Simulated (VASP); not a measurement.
# Al14ZnN16 (a cell with a defect) in VASP: single point with PBE

Aim: the single point of Al14ZnN16 (a cell with a defect) with PBE.

Everything below comes from runs of VASP 6.6.1. Logs are shortened: lines on timing, memory, paths and dates and some standing lists are left out, and cuts for length are marked.

### 1 The cell of the first run

The cell holds a defect, 31 atoms: a = 6.260 Å, b = 6.260 Å, c = 10.035 Å, α = 90.00°, β = 90.00°, γ = 120.00°.

### 2 Single point, PBE

File INCAR:

```
  PREC = Accurate
  ENCUT = 520
  EDIFF = 1E-6
  ISMEAR = -1
  SIGMA = 0.01
  LREAL = Auto
  LASPH = T
  NELM = 120
  ALGO = Normal
  ISIF = 2
  LWAVE = F
  LCHARG = F
  GGA = PE
  NELECT = 138.0
  NBANDS = 88
  GGA_COMPAT = F
```

File KPOINTS:

```
Automatic mesh
0
Gamma
  1 1 1
  0.25 0.25 0.25
```

File POSCAR:

```
Al14ZnN16
1.0
    6.2595139100      0.0000000600      0.0000000000
   -3.1297570100      5.4208980300      0.0000000000
    0.0000000000      0.0000000000     10.0348065900
Zn N Al
1 16 14
Direct
    0.3058359650      0.1974145198      0.2920353246
    0.3462065215      0.1539776204      0.4817670332
    0.1536087501      0.3476385242      0.1823229958
    0.3315038015      0.1694414791      0.9453797554
    0.1642707471      0.3367418055      0.7143681281
    0.3483415023      0.6749966443      0.4327406773
    0.1583557018      0.8322753842      0.1926673905
    0.3326074453      0.6782638153      0.9421243863
    0.1623572349      0.8210811134      0.6897366619
    0.8253235439      0.1521965449      0.4328314613
    0.6690390614      0.3428347018      0.1927201070
    0.8228572547      0.1684381343      0.9420910025
    0.6793822959      0.3381367716      0.6898048246
    0.8369470037      0.6634155319      0.4409313683
    0.6660430200      0.8352656580      0.1866100740
    0.8303439158      0.6703719439      0.9404361624
    0.6688532757      0.8318560753      0.6914291708
    0.3253131813      0.1751693124      0.6756836755
    0.1673113837      0.3336460085      0.9945514057
    0.3270074789      0.6724051919      0.2518584666
    0.1737354728      0.8108040338      0.4964186360
    0.3310604599      0.6636686321      0.7510069011
    0.1702543289      0.8479729676      1.0062507842
    0.8291490616      0.1742838447      0.2520241897
    0.6894084615      0.3267106204      0.4964930769
    0.8372238597      0.1698343973      0.7509213987
    0.6529588489      0.3306579373      1.0062610484
    0.8326893911      0.6687598494      0.2502558447
    0.6675223278      0.8331305874      0.4941961716
    0.8346923448      0.6659767312      0.7507036566
    0.6644301383      0.8366897763      1.0008146056
```

Potentials or basis: VASP PAW PBE potentials, release 64 (Zn, N, Al).

The run is started by

```console
> cat potpaw_PBE.64/Zn/POTCAR potpaw_PBE.64/N/POTCAR potpaw_PBE.64/Al/POTCAR > POTCAR
> mpirun -np 1 vasp_std > vasp.out
```

OUTCAR:

```text
PREC = Accurate
   ENCUT = 520
   EDIFF = 1E-6
   ISMEAR = -1
   LREAL = Auto
   LASPH = T
   NELM = 120
   ISIF = 2
   GGA = PE
   NELECT = 138.0

 ion  position               nearest neighbor table
   1  0.306  0.197  0.292-   2 1.96   3 1.97  11 2.22   7 2.23  20 2.94  24 2.94  25 2.95  21 2.96
                            28 3.17  28 3.18
   2  0.346  0.154  0.482-  21 1.87  25 1.87   1 1.96  18 1.96
   3  0.154  0.348  0.182-  19 1.89  24 1.89  20 1.90   1 1.97
   4  0.332  0.169  0.945-  27 1.85  23 1.85  19 1.85
   5  0.164  0.337  0.714-  18 1.79  22 1.81  26 1.81
   6  0.348  0.675  0.433-  21 1.80  20 1.82  29 1.84
   7  0.158  0.832  0.193-  28 1.86  23 1.87  20 1.88   1 2.23
   8  0.333  0.678  0.942-  31 1.89  23 1.91  22 1.92  19 1.94
   9  0.162  0.821  0.690-  22 1.87  30 1.88  18 1.93  21 1.94
  10  0.825  0.152  0.433-  25 1.80  24 1.82  29 1.84
  11  0.669  0.343  0.193-  28 1.86  27 1.87  24 1.88   1 2.22
  12  0.823  0.168  0.942-  31 1.89  27 1.91  26 1.92  19 1.94
  13  0.679  0.338  0.690-  26 1.87  30 1.88  18 1.93  25 1.94
  14  0.837  0.663  0.441-  25 1.91  21 1.91  28 1.91  29 1.91
  15  0.666  0.835  0.187-  31 1.86  28 1.92  20 1.95  24 1.95
  16  0.830  0.670  0.940-  31 1.90  30 1.90  27 1.96  23 1.96
  17  0.669  0.832  0.691-  30 1.89  22 1.93  26 1.93  29 1.98
  18  0.325  0.175  0.676-   5 1.79  13 1.93   9 1.93   2 1.96  25 2.68  21 2.68  26 3.13  22 3.13
                            30 3.22  30 3.22  22 3.31  26 3.31
  19  0.167  0.334  0.995-   4 1.85   3 1.89  12 1.94   8 1.94  22 3.03  26 3.03  27 3.05  23 3.05
                            31 3.13  31 3.13  24 3.17  20 3.17  23 3.21  27 3.21
  20  0.327  0.672  0.252-   6 1.82   7 1.88   3 1.90  15 1.95  21 2.92   1 2.94  23 3.05  29 3.05
                            28 3.08  31 3.11  24 3.12  24 3.14  19 3.17  28 3.18
  21  0.174  0.811  0.496-   6 1.80   2 1.87  14 1.91   9 1.94  18 2.68  20 2.92   1 2.96  29 3.02
                            25 3.03  22 3.04  28 3.09  30 3.15  25 3.23  29 3.24
  22  0.331  0.664  0.751-   5 1.81   9 1.87   8 1.92  17 1.93  19 3.03  21 3.04  31 3.09  26 3.09
                            30 3.11  18 3.13  30 3.15  29 3.16  26 3.17  23 3.17  18 3.31
  23  0.170  0.848  0.006-   4 1.85   7 1.87   8 1.91  16 1.96  27 3.02  19 3.05  20 3.05  28 3.06
                            31 3.13  31 3.13  30 3.15  22 3.17  19 3.21  27 3.24
  24  0.829  0.174  0.252-  10 1.82  11 1.88   3 1.89  15 1.95  25 2.92   1 2.94  29 3.05  27 3.06
                            28 3.08  31 3.12  20 3.12  20 3.14  19 3.17  28 3.18
  25  0.689  0.327  0.496-  10 1.80   2 1.87  14 1.91  13 1.94  18 2.68  24 2.92   1 2.95  29 3.02
                            21 3.03  26 3.04  28 3.09  30 3.15  21 3.23  29 3.24
  26  0.837  0.170  0.751-   5 1.81  13 1.87  12 1.92  17 1.93  19 3.03  25 3.04  31 3.09  22 3.09
                            30 3.11  18 3.13  30 3.15  29 3.16  22 3.17  27 3.17  18 3.31
  27  0.653  0.331  0.006-   4 1.85  11 1.87  12 1.91  16 1.96  23 3.02  19 3.05  24 3.06  28 3.06
                            31 3.13  31 3.13  30 3.14  26 3.17  19 3.21  23 3.24
  28  0.833  0.669  0.250-   7 1.86  11 1.86  14 1.91  15 1.92  29 3.03  23 3.06  27 3.06  20 3.08
                            24 3.08  21 3.09  25 3.09  31 3.10   1 3.17  24 3.18  20 3.18   1 3.18
[... 199 lines left out ...]
   IALGO  =     38    algorithm
   IMIX   =      4    mixing-type and parameters
     AMIX     =   0.40;   BMIX     =  1.00
     AMIX_MAG =   1.60;   BMIX_MAG =  1.00
  volume/ion in A,a.u.               =      10.98        74.12
  Fermi-wavevector in a.u.,A,eV,Ry     =   1.211512  2.289425 19.970092  1.467760
  Thomas-Fermi vector in A             =   2.347025
   LORBIT       =      0    0 simple, 1 ext, 2 COOP (PROOUT), +10 PAW based schemes
   GGA     = PE    functional components
   LHFCALC =     F    Hartree Fock is set to
   AEXX    =    0.0000 exact exchange contribution
   IVDW    =     0    specifies the selected vdW correction
   LEPSILON=     F    determine dielectric tensor
   LRPA    =     F    only Hartree local field effects (RPA)
 non-spin polarized calculation
  energy-cutoff  :      520.00
  volume of cell :      340.50
 maximum number of plane-waves:      9148
 NGX is ok and might be reduce to    48
   NGX = 23   NGY = 23   NGZ = 37

 number of electron     137.9999998 magnetization

 Free energy of the ion-electron system (eV)
  ---------------------------------------------------
  ext. energy  EPLUGINS =         0.00000000
  ---------------------------------------------------
  free energy    TOTEN  =      -196.82112539 eV

  energy without entropy =     -196.82112539  energy(sigma->0) =     -196.82112539

 E-fermi :   6.6421     XC(G=0): -10.8618

 val. band max:        6.3508917577   @ k =   0.5000   0.2500   0.2500
 cond. band min:      10.5716729713   @ k =  -0.2500  -0.2500   0.2500
 fundamental gap:      4.2207812136
 Fermi energy:         6.6420902791

 k-point     1 :       0.2500    0.2500    0.2500
  band No.  band energies     occupation
      1      -9.5666      2.00000
      2      -9.0444      2.00000
      3      -8.9854      2.00000
      4      -8.7815      2.00000
      5      -8.4843      2.00000
      6      -8.3781      2.00000
[... 493 lines left out ...]
     80      12.2963      0.00000
     81      12.4185      0.00000
 [bands above 81 left out]

------------------------ aborting loop because EDIFF is reached ----------------------------------------

  FORCE on cell =-STRESS in cart. coord.  units (eV):
  Direction    XX          YY          ZZ          XY          YZ          ZX
  --------------------------------------------------------------------------------------
  -------------------------------------------------------------------------------------
  Total       40.7618967     40.0363827     46.5982620     -0.6097475     -0.5749435      0.9260094
  in kB      191.7980161    188.3842362    219.2600183     -2.8690608     -2.7052968      4.3571763
  external PRESSURE =     199.8140902 kB  Pullay stress =       0.0000000 kB

 VOLUME and BASIS-vectors are now :
 -----------------------------------------------------------------------------
  energy-cutoff  :      520.00
  volume of cell :      340.50
      direct lattice vectors                 reciprocal lattice vectors
     6.259513910  0.000000060  0.000000000     0.159756813  0.092235641  0.000000000
    -3.129757010  5.420898030  0.000000000    -0.000000002  0.184471279  0.000000000
     0.000000000  0.000000000 10.034806590     0.000000000  0.000000000  0.099653141

 POSITION                                       TOTAL-FORCE (eV/Angst)
 -----------------------------------------------------------------------------------
      1.29652      1.07016      2.93052         0.575404     -0.365076     -0.609835
      1.68517      0.83470      4.83444         0.128624     -0.062667      0.039981
     -0.12651      1.88451      1.82958        -0.261267      0.156602      0.084964
      1.54474      0.91853      9.48670         0.193504     -0.113295      0.136615
     -0.02566      1.82544      7.16855        -0.276103      0.147048      0.130616
      0.06787      3.65909      4.34247         0.097057     -0.044075      0.146363
[... 23 lines left out ...]
      3.14042      3.61019      7.53317         0.101586     -0.065376      0.043511
      1.54037      4.53561      0.00817        -0.141925      0.077280      0.029185
 -----------------------------------------------------------------------------------
    total drift:                                0.016127     -0.010622      0.015495

  FREE ENERGIE OF THE ION-ELECTRON SYSTEM (eV)
  ---------------------------------------------------
  free  energy   TOTEN  =      -196.8211253942 eV

  energy  without entropy=     -196.8211253942  energy(sigma->0) =     -196.82112539
```

stdout:

```text
POSCAR found type information on POSCAR ZnN Al
 POSCAR found :  3 types and      31 ions
 scaLAPACK will be used
 LDA part: xc-table for (Slater+PW92), standard interpolation
 POSCAR, INCAR and KPOINTS ok, starting setup
 FFT: planning ... GRIDC
 FFT: planning ... GRID_SOFT
 FFT: planning ... GRID
 WAVECAR not read
 entering main loop
 the old and the new charge density differ
 old charge density:   134.00000 new  138.00000
    0.359E+01
```

It took 6.9 min on 1 thread of Intel Xeon 8481C, shared host; peak memory 0.49 GiB.

What came out:

| Quantity | Value |
| --- | --- |
| Free energy | -196.8211 eV |
| Largest force | 0.914 eV/Å |

Forces on the atoms (eV/Å):
```
Zn   0.575 -0.365 -0.610
N    0.129 -0.063  0.040
N   -0.261  0.157  0.085
N    0.194 -0.113  0.137
N   -0.276  0.147  0.131
N    0.097 -0.044  0.146
N   -0.061  0.077 -0.027
N    0.166 -0.089 -0.001
N   -0.175  0.163  0.003
N    0.093 -0.048  0.148
N   -0.093  0.023 -0.031
N    0.151 -0.101 -0.001
N   -0.228  0.082 -0.004
N    0.095 -0.046 -0.173
N   -0.105  0.060  0.062
N    0.167 -0.085  0.004
N   -0.189  0.116 -0.093
Al   0.055 -0.030 -0.171
Al  -0.139  0.084 -0.015
Al   0.127 -0.152  0.065
Al  -0.105  0.202  0.020
Al   0.085 -0.068 -0.020
Al  -0.107  0.070  0.010
Al   0.185 -0.040  0.054
Al  -0.217 -0.011  0.021
Al   0.107 -0.044 -0.015
Al  -0.111  0.057  0.010
Al   0.048 -0.038  0.094
Al  -0.168  0.088  0.061
Al   0.102 -0.065  0.044
Al  -0.142  0.077  0.029
```

Levels at points of the mesh, in eV from the Fermi level:
| k point | band 65 | band 66 | band 67 | band 68 | band 69 | band 70 | band 71 | band 72 | band 73 | band 74 |
| --- | --- | --- | --- | --- | --- | --- | --- | --- | --- | --- |
| (0.25, 0.25, 0.25) | -1.68 | -1.32 | -1.06 | -0.54 | -0.43 | 3.93 | 4.40 | 4.52 | 4.64 | 4.81 |

Caveat: the k points lie up to 0.58 Å⁻¹ apart; the cell carries a net charge on a neutralising background, which shifts energy and pressure; the cell is charged against a uniform background, so pressure and absolute levels hang on convention.
